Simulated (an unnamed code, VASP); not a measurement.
**Two plane-wave programs on MnO**

Contents of POSCAR:

```
MnO
1.0
    0.0000000000      2.2220003300      2.2220003300
    2.2220003300      0.0000000000      2.2220003300
    2.2220003300      2.2220003300      0.0000000000
Mn O
1 1
Direct
    0.0000000000      0.0000000000      0.0000000000
    0.5000000000      0.5000000000      0.5000000000
```

Contents of INCAR.step1:

```
PREC     = Accurate       # precision mode
ENCUT    = 770            # plane-wave cutoff, eV
ISMEAR   = 0              # smearing method
SIGMA    = 0.05           # smearing width, eV
LREAL    = False          # projectors in reciprocal space
LASPH    = True           # aspherical terms in the spheres
NELM     = 200            # most SCF steps
ISPIN    = 2              # spin polarisation
MAGMOM   = 5 0            # initial moments
LMAXMIX  = 4              # l up to which the mixer works
LDAU     = True           # DFT+U
LDAUTYPE = 1            
LDAUL    = 2 -1           # shell
LDAUU    = 2 0            # U, eV
LDAUJ    = 0.9 0        
NBANDS   = 22             # bands
GGA      = PE             # functional
ALGO     = Normal         # electronic algorithm
EDIFF    = 1E-5           # SCF threshold, eV
LWAVE    = True           # write WAVECAR
LCHARG   = False          # write CHGCAR
GGA_COMPAT= False
```

The input INCAR.step2:

```
PREC     = Accurate       # precision mode
ENCUT    = 770            # plane-wave cutoff, eV
EDIFF    = 1E-6           # SCF threshold, eV
ISMEAR   = 0              # smearing method
SIGMA    = 0.05           # smearing width, eV
LREAL    = False          # projectors in reciprocal space
LASPH    = True           # aspherical terms in the spheres
NELM     = 200            # most SCF steps
ALGO     = Normal         # electronic algorithm
ISIF     = 2              # what is computed and relaxed
LWAVE    = False          # write WAVECAR
LCHARG   = False          # write CHGCAR
ISPIN    = 2              # spin polarisation
MAGMOM   = 5 0            # initial moments
LORBIT   = 11             # projections on sites
LMAXMIX  = 4              # l up to which the mixer works
LDAU     = True           # DFT+U
LDAUTYPE = 1            
LDAUL    = 2 -1           # shell
LDAUU    = 2 0            # U, eV
LDAUJ    = 0.9 0        
LDAUPRINT= 1            
METAGGA  = R2SCAN         # meta-GGA
LMIXTAU  = True         
NBANDS   = 22             # bands
ISTART   = 1            
GGA_COMPAT= False
```

Contents of KPOINTS:

```
regular mesh
0
Gamma
  7 7 7
```

Input for the unnamed code:

```yaml
crystal:
  lattice:
    - [0.0, 2.22200033, 2.22200033]
    - [2.22200033, 0.0, 2.22200033]
    - [2.22200033, 2.22200033, 0.0]
  atoms:
    - { symbol: Mn, position: [0.0, 0.0, 0.0], spin: 5.0 }
    - { symbol: O, position: [0.5, 0.5, 0.5] }
basis:
  ecutwfc: 500
  ecutrho_ratio: 4
kpoints:
  mp_grid: { grid: [7, 7, 7] }
hamiltonian:
  xc: r2scan
  hubbard: { sites: [{ site: 0, l: d, u: 2.0, j: 0.9 }] }
scf:
  occupations: { method: gaussian, width: 0.05 }
output:
  forces: true
  stress: true
  eigenvalues: true
  populations: true
  hubbard: { sites: [{ site: 0, l: d }] }
  write_density: true
  write_potential: true
  elf: true
  volumetric_format: npy
magnetization:
  spin_polarized: true
```

Alike in both runs: task single point; functional r2SCAN; k mesh 7 × 7 × 7; occupations gaussian, width 0.05 eV; collinear spin; Hubbard terms Mn d U = 2.0 eV, J = 0.9 eV.

|  | VASP | unnamed code |
| --- | --- | --- |
| version | VASP 6.6.1 | unnamed code |
| potentials or method | VASP PAW PBE potentials, release 64 (Mn_sv, O) | scalar-relativistic, plane waves, PAW |
| plane-wave cutoff (eV) | 770 | 500 |
| valence electrons in the cell | 21 | 21 |

```tsv
	VASP	unnamed code	unnamed code less VASP
gap on the k mesh at the Fermi level (eV)	0.29	0.28	-0.012
least direct gap on the mesh (eV)	3.03	3.12	+0.083
pressure (GPa)	0.8	1.9	+1.14
net moment per atom (μB)	2.50	2.50	0.000
size of the moment on the site where the two differ most (μB)	4.44	4.29	-0.156
```

VASP's potentials were made for PBE, not for r2SCAN. Site moments also hang on the region over which each program counts them. The programs project onto different local orbitals, so the same U acts differently, and such runs can settle in different states. The unnamed code's warnings: stability check not made.

Cost of the runs:

- unnamed code: 1.9 s of wall time on 2 threads of an Intel Xeon 6975P-C (Granite Rapids), started by `dft run input.yaml --threads 2 --pin off --max-ram 3072MiB --backend cpu --events-out ev --progress --plain --runs-dir out`.

Each run was timed once on a host shared with other jobs, which can slow it. A run may also have computed things that aren't shown. The unnamed code was a development build. These times show the scale of the cost.
